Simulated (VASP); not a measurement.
Here is a VASP 6.6.1 calculation.

File INCAR:

```
PREC     = Accurate       # precision mode
ENCUT    = 1340           # plane-wave cutoff, eV
EDIFF    = 1E-6           # SCF threshold, eV
ISMEAR   = 0              # smearing method
SIGMA    = 0.02           # smearing width, eV
LREAL    = F              # projectors in reciprocal space
LASPH    = T              # aspherical terms in the spheres
NELM     = 120            # most SCF steps
ALGO     = Normal         # electronic algorithm
ISIF     = 2              # what is computed and relaxed
LWAVE    = F              # write WAVECAR
LCHARG   = T              # write CHGCAR
GGA      = CA             # functional
LELF     = T              # ELF
LVHAR    = T            
NBANDS   = 28             # bands
GGA_COMPAT= F
```

File KPOINTS:

```
Automatic mesh
0
Gamma
  6 6 6
```

File POSCAR:

```
BaZrO3
1.0
    4.1475222539      0.0000000000      0.0000000000
    0.0000000000      4.1475222539      0.0000000000
    0.0000000000      0.0000000000      4.1475222539
Ba Zr O
1 1 3
Direct
    0.0000000000      0.0000000000      0.0000000000
    0.5000000000      0.5000000000      0.5000000000
    0.5000000000      0.5000000000      0.0000000000
    0.0000000000      0.5000000000      0.5000000000
    0.5000000000      0.0000000000      0.5000000000
```

Potentials or basis: VASP PAW LDA potentials, release 64 (Ba_sv, Zr_sv, O_h).

Command:

```bash
$ cat potpaw_LDA.64/Ba_sv/POTCAR potpaw_LDA.64/Zr_sv/POTCAR potpaw_LDA.64/O_h/POTCAR > POTCAR
$ mpirun -np 1 vasp_std > vasp.out
```

Problem. Predict the band gap on the k mesh.

Solution. 3.14 eV (least direct gap 3.31 eV).

Problem. What does it give for the pressure?

Solution. 1.3 GPa.

Caveat: spin-orbit coupling is left out, which moves the levels of the heavy elements. A k mesh can miss the band edges.

Timing: the LDA single point behind this (5 atoms in its input) needed 2.1 min (wall time) on one MPI rank of Intel Xeon Platinum 8488C (Sapphire Rapids). The host was shared with other jobs.
